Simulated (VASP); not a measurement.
A run of VASP 6.6.1 is set up as follows.

File POSCAR:

```
Ni
1.0
    0.0000000000      1.7330608651      1.7330608651
    1.7330608651      0.0000000000      1.7330608651
    1.7330608651      1.7330608651      0.0000000000
Ni
1
Direct
    0.0000000000      0.0000000000      0.0000000000
```

The input INCAR.step1:

```
SYSTEM = Ni
ALGO     = Normal         ! electronic algorithm
EDIFF    = 1E-4           ! SCF threshold, eV
ENCUT    = 520            ! plane-wave cutoff, eV
GGA      = PE             ! functional
ISMEAR   = -1             ! smearing method
LASPH    = .True.         ! aspherical terms in the spheres
LCHARG   = .False.        ! write CHGCAR
LREAL    = .False.        ! projectors in reciprocal space
LWAVE    = .True.         ! write WAVECAR
NBANDS   = 11             ! bands
NELM     = 60             ! most SCF steps
PREC     = Accurate       ! precision mode
SIGMA    = 0.1            ! smearing width, eV
```

The input INCAR.step2:

```
SYSTEM = Ni
ALGO     = Normal         ! electronic algorithm
EDIFF    = 1E-7           ! SCF threshold, eV
ENCUT    = 520            ! plane-wave cutoff, eV
ISIF     = 2              ! what is computed and relaxed
ISMEAR   = -1             ! smearing method
ISTART   = 1            
LASPH    = .True.         ! aspherical terms in the spheres
LCHARG   = .True.         ! write CHGCAR
LELF     = .True.         ! ELF
LMIXTAU  = .True.       
LREAL    = .False.        ! projectors in reciprocal space
LVHAR    = .True.       
LWAVE    = .False.        ! write WAVECAR
METAGGA  = R2SCAN         ! meta-GGA
NBANDS   = 11             ! bands
NELM     = 60             ! most SCF steps
PREC     = Accurate       ! precision mode
SIGMA    = 0.1            ! smearing width, eV
```

The input KPOINTS:

```
k-points
0
Gamma
  25 25 25
  0 0 0
```

Potentials or basis: VASP PAW PBE potentials, release 64 (Ni).

Launch:

```console
$ cat potpaw_PBE.64/Ni/POTCAR > POTCAR
$ cp INCAR.step1 INCAR
$ mpirun -np 1 vasp_std > vasp.out
$ cp INCAR.step2 INCAR
$ mpirun -np 1 vasp_std > vasp.out
```

Task: What does it give for the pressure?

Result: 0.7 GPa.

Task: What does it give for the band gap on the k mesh?

Result: Zero (band 5 reaches 9.80 eV, above the bottom of band 6 at 8.68 eV).

Caveat: the PAW data sets were made with another functional, which shifts forces and pressure a little; the run has no spin polarisation. Spin polarisation is off, so any magnetic state and its effect on volume and gap are missing.

Time and hardware: the r2SCAN single point behind this took 2 min (wall time) on one MPI rank of AMD EPYC 9R45 (Zen 5). The host was shared with other jobs, which can slow a run.
